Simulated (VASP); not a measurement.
# TiAl (P4/mmm) in VASP: vibrations by perturbation theory with LDA

Aim: the vibrations by perturbation theory of TiAl with LDA.

All numbers are computed with VASP 6.6.1; they aren't measurements. Logs are shortened: lines on timing, memory, paths and dates and some standing lists are left out, and cuts for length are marked.

### Step 1. The cell of the first run

It takes space group P4/mmm (No. 123, tetragonal). Conventional cell: a = 2.769 Å, b = 2.769 Å, c = 3.998 Å, α = 90.00°, β = 90.00°, γ = 90.00°. Ti (site symmetry 4/mmm) has 4 Ti at 2.77 Å and 8 Al at 2.80 Å within 3.6 Å. Within 3.6 Å of Al (site symmetry 4/mmm) lie 4 Al at 2.77 Å and 8 Ti at 2.80 Å.

### Step 2. Vibrations by perturbation theory, LDA

File INCAR:

```
SYSTEM = TiAl
PREC = Accurate
ENCUT = 520
EDIFF = 1E-8
ISMEAR = -1
SIGMA = 0.15
LREAL = .FALSE.
LASPH = .TRUE.
NELM = 60
ALGO = Normal
ISIF = 2
LWAVE = .FALSE.
LCHARG = .TRUE.
GGA = CA
NBANDS = 14
IBRION = 8
NSW = 1
```

File KPOINTS:

```
regular mesh
0
G
  12 12 10
  0 0 0
```

File POSCAR:

```
TiAl
1.0
    2.7690183874      0.0000000000      0.0000000000
    0.0000000000      2.7690183874      0.0000000000
    0.0000000000      0.0000000000      3.9977094330
Ti Al
1 1
Direct
    0.5000000000      0.5000000000      0.5000000000
    0.0000000000      0.0000000000      0.0000000000
```

Potentials or basis: VASP PAW LDA potentials, release 64 (Ti_sv, Al).

On the command line:

```sh
$ cat potpaw_LDA.64/Ti_sv/POTCAR potpaw_LDA.64/Al/POTCAR > POTCAR
$ mpirun -np 1 vasp_std > vasp.out
```

OUTCAR:

```text
SYSTEM = TiAl
   PREC = Accurate
   ENCUT = 520
   EDIFF = 1E-8
   ISMEAR = -1
   LREAL = .FALSE.
   LASPH = .TRUE.
   NELM = 60
   ISIF = 2
   GGA = CA
   IBRION = 8
   NSW = 1

 ion  position               nearest neighbor table
   1  0.500  0.500  0.500-   2 2.80   2 2.80   2 2.80   2 2.80   2 2.80   2 2.80   2 2.80   2 2.80

   2  0.000  0.000  0.000-   1 2.80   1 2.80   1 2.80   1 2.80   1 2.80   1 2.80   1 2.80   1 2.80

  LATTYP: Found a simple tetragonal cell.
 ALAT       =     2.7690183874
 C/A-ratio  =     1.4437280197

  Lattice vectors:

 A1 = (   2.7690183874,   0.0000000000,   0.0000000000)
 A2 = (   0.0000000000,   2.7690183874,   0.0000000000)
 A3 = (   0.0000000000,   0.0000000000,   3.9977094330)

Analysis of symmetry for initial positions (statically):
=====================================================================
 Subroutine PRICEL returns:
 Original cell was already a primitive cell.

 Routine SETGRP: Setting up the symmetry group for a
 simple tetragonal supercell.

 Subroutine GETGRP returns: Found 16 space group operations
 (whereof 16 operations were pure point group operations)
 out of a pool of 16 trial point group operations.

The static configuration has the point symmetry D_4h.

Analysis of symmetry for dynamics (positions and initial velocities):
=====================================================================
 Subroutine PRICEL returns:
 Original cell was already a primitive cell.

 Routine SETGRP: Setting up the symmetry group for a
 simple tetragonal supercell.

 Subroutine GETGRP returns: Found 16 space group operations
 (whereof 16 operations were pure point group operations)
 out of a pool of 16 trial point group operations.

The dynamic configuration has the point symmetry D_4h.

 Subroutine INISYM returns: Found 16 space group operations
 (whereof 16 operations are pure point group operations),
 and found     1 'primitive' translations

----------------------------------------------------------------------------------------

                                     Primitive cell

  volume of cell :      30.6523

  direct lattice vectors                    reciprocal lattice vectors
     2.769018387  0.000000000  0.000000000     0.361138808  0.000000000  0.000000000
     0.000000000  2.769018387  0.000000000     0.000000000  0.361138808  0.000000000
     0.000000000  0.000000000  3.997709433     0.000000000  0.000000000  0.250143242

  length of vectors
     2.769018387  2.769018387  3.997709433     0.361138808  0.361138808  0.250143242

  position of ions in fractional coordinates (direct lattice)
     0.500000000  0.500000000  0.500000000
     0.000000000  0.000000000  0.000000000

  ion indices of the primitive-cell ions
   primitive index   ion index
                 1           1
                 2           2

----------------------------------------------------------------------------------------

 KPOINTS: regular mesh

Automatic generation of k-mesh.
 Grid dimensions read from file:
 generate k-points for:   12   12   10

 Generating k-lattice:

  Cartesian coordinates                     Fractional coordinates (reciprocal lattice)
     0.030094901  0.000000000  0.000000000     0.083333333  0.000000000  0.000000000
     0.000000000  0.030094901  0.000000000     0.000000000  0.083333333  0.000000000
     0.000000000  0.000000000  0.025014324     0.000000000  0.000000000  0.100000000

  Length of vectors
     0.030094901  0.030094901  0.025014324

  Shift w.r.t. Gamma in fractional coordinates (k-lattice)
     0.000000000  0.000000000  0.000000000

[... 86 lines left out ...]
   NGX = 11   NGY = 11   NGZ = 15

--------------------------------------- Ionic step        1  -------------------------------------------

 number of electron      14.9999998 magnetization

 Free energy of the ion-electron system (eV)
  ---------------------------------------------------
  ext. energy  EPLUGINS =         0.00000000
  ---------------------------------------------------
  free energy    TOTEN  =       -13.65122312 eV

  energy without entropy =      -13.52512389  energy(sigma->0) =      -13.58817351

 E-fermi :   8.7062     XC(G=0): -11.5125

 val. band max:        8.6836048063   @ k =   0.3333   0.2500   0.1000
 cond. band min:       8.7172703513   @ k =   0.4167   0.1667   0.4000
 fundamental gap:      0.0336655450
 Fermi energy:         8.7062438399

 k-point     1 :       0.0000    0.0000    0.0000
  band No.  band energies     occupation
      1     -47.1262      2.00000
      2     -23.8995      2.00000
      3     -23.4245      2.00000
      4     -23.4245      2.00000
      5      -0.5467      2.00000
      6       6.7044      2.00000
      7       7.7526      1.99654
      8       8.4385      1.71263
      9      10.9643      0.00000
     10      10.9643      0.00000
     11      12.1434      0.00000
     12      15.2622      0.00000
     13      17.4499      0.00000
     14      17.4499      0.00000
[... 377 lines left out ...]
      1     -46.9985      2.00000
      2     -23.9125      2.00000
      3     -23.7966      2.00000
      4     -23.7794      2.00000
      5       4.4182      2.00000
      6       6.6189      2.00000
      7       7.9472      1.98739
      8       8.5571      1.45994
      9       8.8641      0.51762
     10       9.9754      0.00042
     11      12.6755      0.00000
     12      14.9133      0.00000
     13      15.6863      0.00000
     14      16.4486      0.00000

 [... further k-points ...]

------------------------ aborting loop because EDIFF is reached ----------------------------------------

  FORCE on cell =-STRESS in cart. coord.  units (eV):
  Direction    XX          YY          ZZ          XY          YZ          ZX
  --------------------------------------------------------------------------------------
  -------------------------------------------------------------------------------------
  Total        0.0299466      0.0299466      0.0379437      0.0000000      0.0000000      0.0000000
  in kB        1.5652934      1.5652934      1.9832947      0.0000000      0.0000000      0.0000000
  external PRESSURE =       1.7046272 kB  Pullay stress =       0.0000000 kB

 VOLUME and BASIS-vectors are now :
 -----------------------------------------------------------------------------
  energy-cutoff  :      520.00
  volume of cell :       30.65
      direct lattice vectors                 reciprocal lattice vectors
     2.769018387  0.000000000  0.000000000     0.361138808  0.000000000  0.000000000
     0.000000000  2.769018387  0.000000000     0.000000000  0.361138808  0.000000000
     0.000000000  0.000000000  3.997709433     0.000000000  0.000000000  0.250143242

 POSITION                                       TOTAL-FORCE (eV/Angst)
 -----------------------------------------------------------------------------------
      1.38451      1.38451      1.99885         0.000000      0.000000      0.000000
      0.00000      0.00000      0.00000         0.000000      0.000000      0.000000
 -----------------------------------------------------------------------------------
    total drift:                                0.000000      0.000000     -0.000000

  FREE ENERGIE OF THE ION-ELECTRON SYSTEM (eV)
  ---------------------------------------------------
  free  energy   TOTEN  =       -13.6512231215 eV

  energy  without entropy=      -13.5251238920  energy(sigma->0) =      -13.58817351

[... ionic steps 2 to 3 ...]

--------------------------------------- Ionic step        4  -------------------------------------------

------------------------ aborting loop because EDIFF is reached ----------------------------------------
[... 11 lines left out ...]
[... ionic steps 8 to 8 ...]

--------------------------------------- Ionic step        9  -------------------------------------------

 Free energy of the ion-electron system (eV)
  ---------------------------------------------------
  ---------------------------------------------------
  free energy    TOTEN  =        -0.01120082 eV

  energy without entropy =       -0.01120077

------------------------ aborting loop because EDIFF is reached ----------------------------------------

 INTERNAL STRAIN TENSOR  FOR ION    2  DIRECTION 3   (eV/Angst):
 -----------------------------------------------------------------------------
     0.01166  0.00000  0.00000
     0.00000  0.01166  0.00000
     0.00000 -0.00000 -0.00372

 INTERNAL STRAIN TENSOR FOR ION    2 for displacements in x,y,z  (eV/Angst):
          X           Y           Z          XY          YZ          ZX
  --------------------------------------------------------------------------------
  x     0.00000     0.00000     0.00000     0.00000     0.00000     0.00000
  y     0.00000     0.00000     0.00000     0.00000     0.00000     0.00000
  z     0.00000     0.00000     0.00000     0.00000     0.00000     0.00000

 SECOND DERIVATIVES (NOT SYMMETRIZED)
 ------------------------------------
               1X          1Y          1Z          2X          2Y          2Z
  1X    -4.746166    0.000000    0.000000    4.746166    0.000000    0.000000
  1Y     0.000000   -4.746166    0.000000    0.000000    4.746166    0.000000
  1Z    -0.000000   -0.000000   -6.548260    0.000000    0.000000    6.548260
  2X     4.742499    0.000000    0.000000   -4.742499    0.000000    0.000000
  2Y     0.000000    4.742499    0.000000    0.000000   -4.742499    0.000000
  2Z     0.000000   -0.000000    6.548388    0.000000    0.000000   -6.548388

 Eigenvectors and eigenvalues of the dynamical matrix
 ----------------------------------------------------

   1 f  =    9.630262 THz    60.508723 2PiTHz  321.230974 cm-1    39.827547 meV
             X         Y         Z           dx          dy          dz
      1.384509  1.384509  1.998855    -0.000000    0.000000   -0.600342
      0.000000  0.000000  0.000000     0.000000   -0.000000    0.799744
[... 21 lines left out ...]
   6 f/i=    0.001521 THz     0.009556 2PiTHz    0.050732 cm-1     0.006290 meV
             X         Y         Z           dx          dy          dz
      1.384509  1.384509  1.998855    -0.747050   -0.285172    0.000000
      0.000000  0.000000  0.000000    -0.561009   -0.214154    0.000000

--------------------------------------------------------------------------------------------------------

 ELASTIC MODULI CONTR FROM IONIC RELAXATION (kBar)
 Direction    XX          YY          ZZ          XY          YZ          ZX
 --------------------------------------------------------------------------------
 XX           0.0000      0.0000      0.0000      0.0000      0.0000      0.0000
 YY           0.0000      0.0000      0.0000      0.0000      0.0000      0.0000
 ZZ           0.0000      0.0000      0.0000      0.0000      0.0000      0.0000
 XY           0.0000      0.0000      0.0000      0.0000      0.0000      0.0000
 YZ           0.0000      0.0000      0.0000      0.0000      0.0000      0.0000
 ZX           0.0000      0.0000      0.0000      0.0000      0.0000      0.0000
 --------------------------------------------------------------------------------
```

Run time: 4.1 min. Hardware: 1 thread of Intel Xeon 6975P-C (Granite Rapids), shared host; peak memory 0.45 GiB.

Results:

```
Highest phonon frequency at Γ : 321 cm⁻¹
```

Phonon frequencies in cm⁻¹ (negative: imaginary):
| q point | frequencies |
| --- | --- |
| (0.000, 0.000, 0.000) | 0 0 0 273 273 321 |
